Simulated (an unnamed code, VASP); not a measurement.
SiGe: VASP beside the unnamed code

Contents of INCAR:

```
SYSTEM = SiGe
PREC = Accurate
ENCUT = 410
EDIFF = 1E-6
ISMEAR = 0
SIGMA = 0.1
LREAL = .FALSE.
LASPH = .TRUE.
NELM = 120
ALGO = Normal
ISIF = 2
LWAVE = .FALSE.
LCHARG = .FALSE.
LDIPOL = .TRUE.
IDIPOL = 3
DIPOL = 0.5 0.5 0.459
GGA = PE
IVDW = 12
NBANDS = 16
GGA_COMPAT = .FALSE.
NELMDL = -8
```

KPOINTS

```
Automatic mesh
0
G
  9 9 1
  0 0 0
```

Contents of POSCAR:

```
SiGe
1.0
    3.9009299137      0.0000000000      0.0000000000
   -1.9504649569      3.3783044037      0.0000000000
    0.0000000000      0.0000000000     18.4848139427
Si Ge
1 1
Direct
    0.0000000000      1.0000000000      0.4752449210
    0.3333333333      0.6666666667      0.4434345656
```

Input for the unnamed code:

```yaml
crystal:
  lattice:
    - [3.9009297859, 0.0, 0.0]
    - [-1.9504648929, 3.378304293, 0.0]
    - [0.0, 0.0, 18.4848148707]
  atoms:
    - { symbol: Si, position: [0.0, 1.0, 0.4752449474] }
    - { symbol: Ge, position: [0.3333333333, 0.6666666667, 0.4434345426] }
basis:
  ecutwfc: 420
kpoints:
  mp_grid: { grid: [9, 9, 1] }
hamiltonian:
  xc: pbe
  pseudopotentials: { kind: paw, paw: { folder: soft_1 } }
  dispersion: d3bj
scf:
  occupations: { method: gaussian, width: 0.1 }
output:
  forces: true
  eigenvalues: true
efield:
  axis: 3
  dipole_correction: true
  ramp_width: 0.04
```

Alike in both runs: task single point; functional PBE; dispersion D3(BJ); k mesh 9 × 9 × 1; occupations gaussian, width 0.1 eV; no spin polarisation.

|  | VASP | unnamed code |
| --- | --- | --- |
| version | VASP 6.6.1 | unnamed code |
| potentials or method | VASP PAW PBE potentials, release 64 (Si, Ge_d), cutoff 410 eV | scalar-relativistic, plane waves, PAW |
| valence electrons in the cell | 18 | 18 |

VASP gave:

```
gap on the k mesh at the Fermi level (eV) : 0.01
least direct gap on the mesh (eV)         : 0.01
rms of the force components (eV/Å)        : 0.014
```

Problem. Estimate the unnamed code's values.

Solution. gap on the k mesh at the Fermi level (eV): 0.01; least direct gap on the mesh (eV): 0.01; rms of the force components (eV/Å): 0.019.

Atom by atom the forces differ by 0.005 eV/Å (rms over components).

How long it took:

|  | VASP | unnamed code |
| --- | --- | --- |
| wall time | not given | 1.5 s |
| run on | 1 core | 1 thread |
| processor | AMD EPYC 7R43 (Zen 3) | AMD EPYC 9R45 (Zen 5) |
| launch command | `mpirun -np 1 vasp_std > vasp.out` | `dft run input.yaml --threads 1 --pin off --max-ram 3072MiB --backend cpu --events-out ev --progress --plain --runs-dir out` |

Each time is that of a single run on a host shared with other jobs, which can slow it. A run may also have computed things that aren't shown. The unnamed code was a development build. These times show the scale of the cost.
